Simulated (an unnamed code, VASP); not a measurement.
# TiAl6Ni5: VASP beside the unnamed code

Contents of INCAR:

```
PREC = Accurate ; ENCUT = 520
EDIFF = 1E-7 ; ISMEAR = 0
SIGMA = 0.1 ; LREAL = F
LASPH = T ; NELM = 80
ALGO = Fast ; ISIF = 2
LWAVE = F ; LCHARG = T
GGA = PE ; LELF = T
LVHAR = T ; NBANDS = 52
```

The input KPOINTS:

```
Automatic mesh
0
Gamma
  14 14 2
```

Contents of POSCAR:

```
TiAl6Ni5
1.0
    2.8911926279      0.0000000000      0.0000000000
    0.0000000000      2.8911926279      0.0000000000
    0.0000000000      0.0000000000     18.3607441018
Ti Al Ni
1 6 5
Direct
    0.5000000000      0.5000000000      0.0000000000
    0.0000000000      0.0000000000      0.7359742372
    0.0000000000      0.0000000000      0.5786893522
    0.0000000000      0.0000000000      0.4213106478
    0.0000000000      0.0000000000      0.2640257628
    0.0000000000      0.0000000000      0.1066102356
    0.0000000000      0.0000000000      0.8933897644
    0.5000000000      0.5000000000      0.6573807285
    0.5000000000      0.5000000000      0.5000000000
    0.5000000000      0.5000000000      0.3426192715
    0.5000000000      0.5000000000      0.1855861763
    0.5000000000      0.5000000000      0.8144138237
```

Input for the unnamed code:

```yaml
crystal:
  lattice:
    - [2.8911926279, 0.0, 0.0]
    - [0.0, 2.8911926279, 0.0]
    - [0.0, 0.0, 18.3607441018]
  atoms:
    - { symbol: Ti, position: [0.5, 0.5, 0.0] }
    - { symbol: Al, position: [0.0, 0.0, 0.7359742372] }
    - { symbol: Al, position: [0.0, 0.0, 0.5786893522] }
    - { symbol: Al, position: [0.0, 0.0, 0.4213106478] }
    - { symbol: Al, position: [0.0, 0.0, 0.2640257628] }
    - { symbol: Al, position: [0.0, 0.0, 0.1066102356] }
    - { symbol: Al, position: [0.0, 0.0, 0.8933897644] }
    - { symbol: Ni, position: [0.5, 0.5, 0.6573807285] }
    - { symbol: Ni, position: [0.5, 0.5, 0.5] }
    - { symbol: Ni, position: [0.5, 0.5, 0.3426192715] }
    - { symbol: Ni, position: [0.5, 0.5, 0.1855861763] }
    - { symbol: Ni, position: [0.5, 0.5, 0.8144138237] }
basis:
  ecutwfc: 420
kpoints:
  mp_grid: { grid: [14, 14, 2] }
  band_path:
    path:
      - [[0.0, 0.0, 0.0], [0.0, 0.5, 0.0], [0.5, 0.5, 0.0], [0.0, 0.0, 0.0], [0.0, 0.0, 0.5], [0.0, 0.5, 0.5], [0.5, 0.5, 0.5], [0.0, 0.0, 0.5]]
      - [[0.0, 0.5, 0.0], [0.0, 0.5, 0.5]]
      - [[0.5, 0.5, 0.0], [0.5, 0.5, 0.5]]
    npoints: 10
hamiltonian:
  xc: pbe
scf:
  occupations: { method: gaussian, width: 0.1 }
  n_extra_bands: 30
output:
  forces: true
  stress: true
  eigenvalues: true
  populations: true
  dos: { projected: true, de: 0.02, nscf_kmesh: { grid: [17, 17, 3] } }
  bader: false
```

Alike in both runs: task single point; functional PBE; k mesh 14 × 14 × 2; occupations gaussian, width 0.1 eV; no spin polarisation.

|  | VASP | unnamed code |
| --- | --- | --- |
| version | VASP 6.6.1 | unnamed code |
| potentials or method | VASP PAW PBE potentials, release 64 (Ti_sv, Al, Ni) | scalar-relativistic, plane waves, PAW |
| plane-wave cutoff (eV) | 520 | 420 |
| valence electrons in the cell | 80 | 120 |

|  | VASP | unnamed code | unnamed code less VASP |
| --- | --- | --- | --- |
| gap on the k mesh at the Fermi level (eV) | none | none | - |
| pressure (GPa) | 0.0 | 0.0 | +0.01 |

A gap of «none» marks a metal or a gap that the smearing closes. VASP's potentials hold 80 valence electrons a cell and the unnamed code's 120, so a difference there can come from the potentials and not from the codes.

Cost of the runs:

- unnamed code: 48 s of wall time on 4 threads of an Arm Neoverse V1, started by `dft run input.yaml --threads 4 --pin off --max-ram 8192MiB --backend cpu --events-out ev --progress --plain --runs-dir out`.

Each run was timed once on a host shared with other jobs, which can slow it. A run may also have computed things that aren't shown. The unnamed code was a development build. These times show the scale of the cost.
